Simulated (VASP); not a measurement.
Input of a VASP 6.6.1 run:

Contents of INCAR:

```
SYSTEM = Co
  PREC = Accurate
  ENCUT = 600
  EDIFF = 1E-6
  ISMEAR = -1
  SIGMA = 0.1
  LREAL = .False.
  LASPH = .True.
  NELM = 120
  ALGO = Normal
  ISIF = 2
  LWAVE = .False.
  LCHARG = .False.
  GGA = RE
  NBANDS = 16
  GGA_COMPAT = .False.
```

File KPOINTS:

```
regular mesh
0
Gamma
  12 12 12
  0 0 0
```

The input POSCAR:

```
Co
1.0
    0.0000000000      2.4117655147      2.4117655147
    2.4117655147      0.0000000000      2.4117655147
    2.4117655147      2.4117655147      0.0000000000
Co
2
Direct
    0.1250000000      0.1250000000      0.1250000000
    0.8750000000      0.8750000000      0.8750000000
```

Potentials or basis: VASP PAW PBE potentials, release 64 (Co).

Command:

```console
$ cat potpaw_PBE.64/Co/POTCAR > POTCAR
$ mpirun -np 1 vasp_std > vasp.out
```

Question: Estimate the band gap on the k mesh.

Answer: Zero (bands 9 and 10 overlap by 0.80 eV).

Question: Predict the pressure.

Answer: 10.7 GPa.

Caveat: the cell stands under pressure; the PAW data sets were made with another functional, which shifts forces and pressure a little; the run has no spin polarisation. Spin polarisation is off, so any magnetic state and its effect on volume and gap are missing.

The revPBE single point behind this (2 atoms in its input) took 94 s (wall time) on one MPI rank of Intel Xeon 8481C. The host was shared with other jobs, which can slow a run.
